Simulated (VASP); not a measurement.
Runs of VASP 6.6.1 on Ni. The structure is that of space group Fd-3m (No. 227), or close to it. The cells are those of the table. This isn't the form of Ni at room conditions, which is fcc.

```tsv
task	cell	k mesh	cutoff (eV)	smearing	gap on the mesh (eV)	pressure (GPa)	moment (μB)
single point	a = 3.456 Å, angles 60.0°, 2 atoms	17 × 17 × 17	520	fermi-dirac 0.05 eV	none	(a)	1.57
single point	a = 3.606 Å, angles 60.0°, 2 atoms	6 × 6 × 6	600	fermi-dirac 0.1 eV	none	0.3	1.52
relaxation of cell and atoms	relaxed from a = 3.470 Å, angles 60.0°, 2 atoms	11 × 11 × 11	600	fermi-dirac 0.05 eV	none	0.0	1.60
single point	a = 3.508 Å, angles 60.0°, 2 atoms	17 × 17 × 17	520	fermi-dirac 0.05 eV	none	(b)	1.57
```

Alike in all rows: level PBE; potentials or basis VASP PAW PBE potentials, release 64 (Ni); spin collinear, ferromagnetic start.

Fill in the values left out.

(a) 15.4; (b) 9.0.

Caveats: the cell stands under pressure (at least some runs).

A gap of «none» marks levels without a gap at the run's occupations.

Wall times with 2 atoms in the input: PBE cell relaxation, 82 s; PBE single point (3 runs), 64 s to 1.9 min each. They ran on one MPI rank of Intel Xeon 6975P-C (Granite Rapids) or Intel Xeon 8481C. Each time covers all that its run computed. The hosts were shared with other jobs, which can slow a run.
